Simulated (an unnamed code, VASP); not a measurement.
## GdN in VASP and in the unnamed code

```
CELL_PARAMETERS angstrom
0.00000 2.49193 2.49193
2.49193 0.00000 2.49193
2.49193 2.49193 0.00000
ATOMIC_POSITIONS crystal
Gd 0.00000 0.00000 0.00000
N 0.50000 0.50000 0.50000
```

Alike in both runs: functional PBE; k mesh 14 × 14 × 14; occupations gaussian, width 0.1 eV; collinear spin.

The unnamed code relaxed the structure, and its values are those at the end. VASP's run is a single point on that final structure, the one shown.

|  | VASP | unnamed code |
| --- | --- | --- |
| version | VASP 6.6.1 | unnamed code |
| potentials or method | VASP PAW PBE potentials, release 64 (Gd, N) | scalar-relativistic, plane waves, PAW |
| plane-wave cutoff (eV) | 600 | 420 |
| valence electrons in the cell | 23 | 23 |

```tsv
	VASP	unnamed code	unnamed code less VASP
gap on the k mesh at the Fermi level (eV)	none	none	-
pressure (GPa)	0.0	0.0	-0.03
net moment per atom (μB)	3.50	3.50	0.000
size of the moment on the site where the two differ most (μB)	6.80	6.86	+0.060
```

Site moments also hang on the region over which each program counts them. A gap of «none» marks a metal or a gap that the smearing closes. With one functional, cell and mesh, what is left measures potentials, basis and numerics.

Neither program's run includes spin-orbit coupling.

Time and hardware:

|  | VASP | unnamed code |
| --- | --- | --- |
| wall time | not given | 53 s |
| run on | 1 core | 1 thread |
| processor | virtual AMD Turin | Arm Neoverse V2 |
| launch command | `mpirun -np 1 vasp_std > vasp.out` | `dft run input.yaml --threads 1 --pin off --max-ram 3072MiB --backend cpu --events-out ev --progress --plain --runs-dir out` |

Each time is that of a single run on a shared host, so it is rough. The unnamed code's time covers its whole relaxation, of 7 steps. The unnamed code was a development build.
